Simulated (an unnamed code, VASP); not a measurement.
**InGaAs2 in VASP and in the unnamed code**

```xyz
4
Lattice="4.0463 0.0000 0.0000 0.0000 4.0463 0.0000 0.0000 0.0000 5.7747" Properties=species:S:1:pos:R:3 pbc="T T T"
In    0.0000    0.0000    2.8874
Ga    2.0232    2.0232    0.0000
As    2.0232    0.0000    4.4504
As    0.0000    2.0232    1.3243
```

Alike in both runs: task single point; functional PBEsol; k mesh 10 × 10 × 8; occupations gaussian, width 0.1 eV; no spin polarisation.

|  | VASP | unnamed code |
| --- | --- | --- |
| version | VASP 6.6.1 | unnamed code |
| potentials or method | VASP PAW PBE potentials, release 64 (In_d, Ga_d, As), cutoff 520 eV | scalar-relativistic, plane waves, PAW |
| valence electrons in the cell | 36 | 56 |

VASP gave:

| Item | Value |
| --- | --- |
| gap on the k mesh at the Fermi level (eV) | 0.23 |
| least direct gap on the mesh (eV) | 0.23 |
| pressure (GPa) | 5.2 |

Estimate the unnamed code's values.

gap on the k mesh at the Fermi level (eV): 0.22; least direct gap on the mesh (eV): 0.22; pressure (GPa): 5.0.

VASP's potentials were made for PBE, not for PBEsol. The functional is the same, so the differences come from potentials, cutoffs and numerics. VASP's potentials hold 36 valence electrons a cell and the unnamed code's 56, so a difference there can come from the potentials and not from the codes.

Run times:

- unnamed code: 101 s of wall time on 1 thread of an AMD EPYC (Zen 3), started by `dft run input.yaml --threads 1 --pin off --max-ram 2560MiB --backend cpu --events-out ev --progress --plain --runs-dir out`.

Each run was timed once on a shared host, so it is rough. A time includes anything else that the run computed. The unnamed code was a development build.
